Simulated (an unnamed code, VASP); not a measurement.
**One calculation of Be2I, two programs**

INCAR

```
ALGO     = Normal         # electronic algorithm
EDIFF    = 1E-7           # SCF threshold, eV
EDIFFG   = -0.04          # ionic threshold
ENCUT    = 600            # plane-wave cutoff, eV
GGA      = PE             # functional
GGA_COMPAT= False        
IBRION   = 2              # ionic algorithm
ISIF     = 3              # what is computed and relaxed
ISMEAR   = 0              # smearing method
LASPH    = True           # aspherical terms in the spheres
LCHARG   = False          # write CHGCAR
LREAL    = False          # projectors in reciprocal space
LWAVE    = False          # write WAVECAR
NELM     = 120            # most SCF steps
NELMIN   = 4            
NSW      = 90             # ionic steps
PREC     = Accurate       # precision mode
SIGMA    = 0.1            # smearing width, eV
```

KPOINTS

```
k-points
0
Gamma
  4 4 4
```

Contents of POSCAR:

```
Be2I
1.0
    3.9600084200      0.0000000000      0.0000000000
    0.0000000000      3.9600084200      0.0000000000
    0.0000000000      0.0000000000      5.6002976100
Be I
2 1
Direct
    0.5000000000      0.0000000000      0.7500000000
    0.0000000000      0.5000000000      0.2500000000
    0.0000000000      0.0000000000      0.0000000000
```

Input for the unnamed code:

```yaml
crystal:
  lattice:
    - [3.96000842, 0.0, 0.0]
    - [0.0, 3.96000842, 0.0]
    - [0.0, 0.0, 5.60029761]
  atoms:
    - { symbol: Be, position: [0.5, 0.0, 0.75] }
    - { symbol: Be, position: [0.0, 0.5, 0.25] }
    - { symbol: I, position: [0.0, 0.0, 0.0] }
basis:
  ecutwfc: 420
kpoints:
  mp_grid: { grid: [4, 4, 4] }
hamiltonian:
  xc: pbe
scf:
  occupations: { method: gaussian, width: 0.1 }
  lower_state_search: "off"
output:
  forces: true
  stress: true
  eigenvalues: true
relax:
  adjacent_minimum: "off"
  f_tol: 0.04
  max_steps: 70
  cell: { stress_tol: 0.4 }
```

Change from the starting cell: ordered vacancies on the anion sites of zinc blende (P-4m2, No. 115).

Alike in both runs: task relaxation of cell and atoms; functional PBE; k mesh 4 × 4 × 4; occupations gaussian, width 0.1 eV; no spin polarisation.

```csv
,VASP,unnamed code
version,VASP 6.6.1,unnamed code
potentials or method,"VASP PAW PBE potentials, release 64 (Be, I), cutoff 600 eV","scalar-relativistic, plane waves, PAW"
valence electrons in the cell,11,21
```

```csv
,VASP,unnamed code,unnamed code less VASP
"gap on the k mesh at the Fermi level, each at its own relaxed structure (eV)",none,none,-
relaxed volume (Å³/atom),18.51,19.12,+0.604
relaxed length of the cell vector where the two differ most in proportion (Å),4.606,4.875,+0.2692
```

A gap of «none» marks a metal or a gap that the smearing closes. One of these differences is far larger than is usual between the two programs; its cause wasn't traced. VASP's potentials hold 11 valence electrons a cell and the unnamed code's 21, so a difference there can come from the potentials and not from the codes.

The k mesh is coarse, so the values compare programs but aren't converged. Spin-orbit coupling is off throughout. Noted on VASP's run: the volume moved by over 15 %.

How long it took:

- unnamed code: 29 s of wall time on 1 thread of an Arm Neoverse V1, started by `dft run input.yaml --threads 1 --pin off --max-ram 2048MiB --backend cpu --events-out ev --progress --plain --runs-dir out`.

Each run was timed once on a shared host, so it is rough. The unnamed code's time covers its whole relaxation, of 9 steps. The unnamed code was a development build.
